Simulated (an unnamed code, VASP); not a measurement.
## Mg3BeS in VASP and in the unnamed code

Contents of INCAR:

```
SYSTEM = Mg3BeS
ALGO = Normal ; EDIFF = 1E-6
EDIFFG = -0.04 ; ENCUT = 600
GGA = PE ; IBRION = 2
ISIF = 3 ; ISMEAR = 0
LASPH = .TRUE. ; LCHARG = .FALSE.
LREAL = .FALSE. ; LWAVE = .FALSE.
NELM = 100 ; NSW = 90
PREC = Accurate ; SIGMA = 0.1
```

Contents of KPOINTS:

```
k-points
0
G
  6 6 4
  0 0 0
```

Contents of POSCAR:

```
Mg3BeS
1.0
    3.6889557400      0.0000000000      0.0000000000
    0.0000000000      3.6889557400      0.0000000000
    0.0000000000      0.0000000000      6.3557934700
Mg Be S
3 1 1
Direct
    0.5000000000      0.0000000000      0.7940049000
    0.0000000000      0.5000000000      0.7940049000
    0.5000000000      0.5000000000      0.8094110600
    0.5000000000      0.5000000000      0.3489170500
    0.5000000000      0.5000000000      0.0659142400
```

Input for the unnamed code:

```yaml
crystal:
  lattice:
    - [3.68895574, 0.0, 0.0]
    - [0.0, 3.68895574, 0.0]
    - [0.0, 0.0, 6.35579347]
  atoms:
    - { symbol: Mg, position: [0.5, 0.0, 0.7940049] }
    - { symbol: Mg, position: [0.0, 0.5, 0.7940049] }
    - { symbol: Mg, position: [0.5, 0.5, 0.80941106] }
    - { symbol: Be, position: [0.5, 0.5, 0.34891705] }
    - { symbol: S, position: [0.5, 0.5, 0.06591424] }
basis:
  ecutwfc: 420
kpoints:
  mp_grid: { grid: [6, 6, 4] }
hamiltonian:
  xc: pbe
scf:
  occupations: { method: gaussian, width: 0.1 }
  lower_state_search: "off"
output:
  forces: true
  stress: true
  eigenvalues: true
relax:
  adjacent_minimum: "off"
  f_tol: 0.04
  max_steps: 70
  cell: { stress_tol: 0.4 }
```

Alike in both runs: task relaxation of cell and atoms; functional PBE; k mesh 6 × 6 × 4; occupations gaussian, width 0.1 eV; no spin polarisation.

|  | VASP | unnamed code |
| --- | --- | --- |
| version | VASP 6.6.1 | unnamed code |
| potentials or method | VASP PAW PBE potentials, release 64 (Mg, Be, S), cutoff 600 eV | scalar-relativistic, plane waves, PAW |
| valence electrons in the cell | 14 | 38 |

```csv
,VASP,unnamed code,unnamed code less VASP
"gap on the k mesh at the Fermi level, each at its own relaxed structure (eV)",none,none,-
relaxed volume (Å³/atom),29.53,29.60,+0.073
relaxed cell length with the largest relative difference (Å),8.465,8.475,+0.0097
```

A gap of «none» marks a metal or a gap that the smearing closes. VASP's potentials hold 14 valence electrons a cell and the unnamed code's 38, so a difference there can come from the potentials and not from the codes.

Noted on VASP's run: the volume moved by over 15 %.

Cost of the runs:

|  | VASP | unnamed code |
| --- | --- | --- |
| wall time | not given | 198 s |
| run on | 1 core | 1 thread |
| processor | Intel Xeon 6975P-C (Granite Rapids) | Intel Xeon at 2.5 GHz (Skylake/Cascade Lake) |
| launch command | `mpirun -np 1 vasp_std > vasp.out` | `dft run input.yaml --threads 1 --pin off --max-ram 2560MiB --backend cpu --events-out ev --progress --plain --runs-dir out` |

Each time is that of a single run on a shared host, so it is rough. The unnamed code's time covers its whole relaxation, of 17 steps. The unnamed code was a development build. These times show the scale of the cost.
